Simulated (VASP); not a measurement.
## ZrO2: single point with revPBE

The system is ZrO2.

```
CELL_PARAMETERS angstrom
5.04359 0.00000 0.00000
0.00000 5.09610 0.00000
-0.83046 0.00000 5.14788
ATOMIC_POSITIONS crystal
Zr 0.27620 0.46030 0.70900
Zr 0.72380 0.96030 0.79100
Zr 0.72380 0.53970 0.29100
Zr 0.27620 0.03970 0.20900
O 0.06940 0.16850 0.84630
O 0.93060 0.66850 0.65370
O 0.93060 0.83150 0.15370
O 0.06940 0.33150 0.34630
O 0.44900 0.74410 0.97920
O 0.55100 0.24410 0.52080
O 0.55100 0.25590 0.02080
O 0.44900 0.75590 0.47920
```

- Program: VASP 6.6.1
- Task: single point
- Functional: revPBE
- Potentials or basis: VASP PAW PBE potentials, release 64 (Zr_sv, O)
- Cutoff: 600 eV
- k mesh: 5 × 5 × 5
- Occupations: fermi-dirac, width 0.05 eV
- Spin: no spin polarisation

```yaml
Pressure: 25.5 GPa
Largest_force: 0.488 eV/Å
Band_gap_on_the_k_mesh: 3.96 eV (least direct gap 4.00 eV)
```

Forces in eV/Å, atoms in the order of the input:
```
Zr   0.361  0.008  0.328
Zr  -0.361  0.008 -0.328
Zr  -0.361 -0.008 -0.328
Zr   0.361 -0.008  0.328
O   -0.103  0.012 -0.264
O    0.103  0.012  0.264
O    0.103 -0.012  0.264
O   -0.103 -0.012 -0.264
O   -0.285 -0.119  0.049
O    0.285 -0.119 -0.049
O    0.285  0.119 -0.049
O   -0.285  0.119  0.049
```

Stress tensor (GPa, compression positive):
```
25.75  0.00  0.78
 0.00 26.42  0.00
 0.78  0.00 24.40
```

Levels at points of the mesh, in eV from the valence-band top:
| k point | band 45 | band 46 | band 47 | band 48 | band 49 | band 50 | band 51 | band 52 |
| --- | --- | --- | --- | --- | --- | --- | --- | --- |
| (0.00, 0.00, 0.00) | -0.60 | -0.43 | -0.15 | 0.00 | 4.33 | 4.70 | 5.01 | 5.32 |

It took 13 min on 1 thread of Intel Xeon 8259CL, on a shared host, peak memory 0.42 GiB.

Caveat: the cell stands under pressure; the PAW data sets were made with another functional, which shifts forces and pressure a little; an odd mesh through Γ misses points on the zone boundary, where band edges can lie.
